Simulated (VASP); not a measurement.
Input of a VASP 6.6.1 run:

The input INCAR:

```
  PREC = Accurate
  ENCUT = 520
  EDIFF = 1E-6
  ISMEAR = -1
  SIGMA = 0.05
  LREAL = False
  LASPH = True
  NELM = 100
  ALGO = Normal
  ISIF = 2
  LWAVE = False
  LCHARG = False
  GGA = PS
  NBANDS = 52
```

The input KPOINTS:

```
Automatic mesh
0
Gamma
  6 6 2
```

The input POSCAR:

```
Al2Ru
1.0
   -0.0004000405      3.9876208717      4.3858679985
    2.3506323949     -0.0000623388      4.3857081102
    4.7003469527      7.9743370706      0.0003791792
Al Ru
8 4
Direct
    0.0897069148      0.3961119854      0.0366993625
    0.4318829243      0.0539257294      0.2077966892
    0.1819382334      0.8039385405      0.0827728101
    0.8397480579      0.1461057174      0.4116814937
    0.0897103378      0.3961162591      0.5366953227
    0.4318933284      0.0538978379      0.7077930562
    0.1819604477      0.8039273514      0.5827571263
    0.8397418522      0.1461158021      0.9116788651
    0.7608305245      0.7250450577      0.3722246856
    0.5108255422      0.4749754080      0.2472388446
    0.7608409900      0.7250378004      0.8722149382
    0.5108345527      0.4749618770      0.7472378604
```

Potentials or basis: VASP PAW PBE potentials, release 64 (Al, Ru_pv).

Command:

```console
$ cat potpaw_PBE.64/Al/POTCAR potpaw_PBE.64/Ru_pv/POTCAR > POTCAR
$ mpirun -np 1 vasp_std > vasp.out
```

(1) Predict the pressure.

Results:

(1) 0.1 GPa.

Caveat: the PAW data sets were made with another functional, which shifts forces and pressure a little.

Cost: the PBEsol single point behind this (12 atoms in its input) took 6.2 min of wall time on one MPI rank of Intel Xeon Platinum 8488C (Sapphire Rapids). The host was shared with other jobs.
